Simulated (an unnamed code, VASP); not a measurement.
# One calculation of B3P2, two programs

The input INCAR:

```
SYSTEM = B3P2
PREC = Accurate
ENCUT = 600
EDIFF = 1E-7
ISMEAR = 0
SIGMA = 0.1
LREAL = .False.
LASPH = .True.
NELM = 80
ALGO = Normal
ISIF = 3
LWAVE = .False.
LCHARG = .False.
GGA = PE
IBRION = 2
NSW = 90
EDIFFG = -0.04
```

Contents of KPOINTS:

```
regular mesh
0
Gamma
  4 4 6
  0 0 0
```

The input POSCAR:

```
B3P2
1.0
    6.3242276401      0.0000000000      0.0000000000
    0.0000000000      6.3242276401      0.0000000000
    0.0000000000      0.0000000000      3.1771735538
B P
6 4
Direct
    0.0000000000      0.0000000000      0.0000000000
    0.5000000000      0.5000000000      0.0000000000
    0.1800000000      0.6800000000      0.5000000000
    0.3200000000      0.1800000000      0.5000000000
    0.8200000000      0.3200000000      0.5000000000
    0.6800000000      0.8200000000      0.5000000000
    0.3800000000      0.8800000000      0.0000000000
    0.1200000000      0.3800000000      0.0000000000
    0.6200000000      0.1200000000      0.0000000000
    0.8800000000      0.6200000000      0.0000000000
```

Input for the unnamed code:

```yaml
crystal:
  lattice:
    - [6.3242276401, 0.0, 0.0]
    - [0.0, 6.3242276401, 0.0]
    - [0.0, 0.0, 3.1771735538]
  atoms:
    - { symbol: B, position: [0.0, 0.0, 0.0] }
    - { symbol: B, position: [0.5, 0.5, 0.0] }
    - { symbol: B, position: [0.18, 0.68, 0.5] }
    - { symbol: B, position: [0.32, 0.18, 0.5] }
    - { symbol: B, position: [0.82, 0.32, 0.5] }
    - { symbol: B, position: [0.68, 0.82, 0.5] }
    - { symbol: P, position: [0.38, 0.88, 0.0] }
    - { symbol: P, position: [0.12, 0.38, 0.0] }
    - { symbol: P, position: [0.62, 0.12, 0.0] }
    - { symbol: P, position: [0.88, 0.62, 0.0] }
basis:
  ecutwfc: 420
kpoints:
  mp_grid: { grid: [4, 4, 6] }
hamiltonian:
  xc: pbe
scf:
  occupations: { method: gaussian, width: 0.1 }
  lower_state_search: "off"
output:
  forces: true
  stress: true
  eigenvalues: true
relax:
  adjacent_minimum: "off"
  f_tol: 0.04
  max_steps: 70
  cell: { stress_tol: 0.4 }
```

Alike in both runs: task relaxation of cell and atoms; functional PBE; k mesh 4 × 4 × 6; occupations gaussian, width 0.1 eV; no spin polarisation.

```csv
,VASP,unnamed code
version,VASP 6.6.1,unnamed code
potentials or method,"VASP PAW PBE potentials, release 64 (B, P)","scalar-relativistic, plane waves, PAW"
plane-wave cutoff (eV),600,420
valence electrons in the cell,38,38
```

```csv
,VASP,unnamed code,unnamed code less VASP
"gap on the k mesh at the Fermi level, each at its own relaxed structure (eV)",none,none,-
relaxed volume (Å³/atom),11.43,11.48,+0.047
relaxed length of the cell vector where the two differ most in proportion (Å),5.987,5.996,+0.0087
```

A gap of «none» marks a metal or a gap that the smearing closes.

How long it took:

|  | unnamed code | VASP |
| --- | --- | --- |
| wall time | 119 s | not given |
| run on | 1 thread | 1 core |
| processor | Arm Neoverse V1 | Intel Xeon 8259CL |
| launch command | `dft run input.yaml --threads 1 --pin off --max-ram 2560MiB --backend cpu --events-out ev --progress --plain --runs-dir out` | `mpirun -np 1 vasp_std > vasp.out` |

Each time is that of a single run on a shared host, so it is rough. The unnamed code's time covers its whole relaxation, of 16 steps. The unnamed code was a development build.
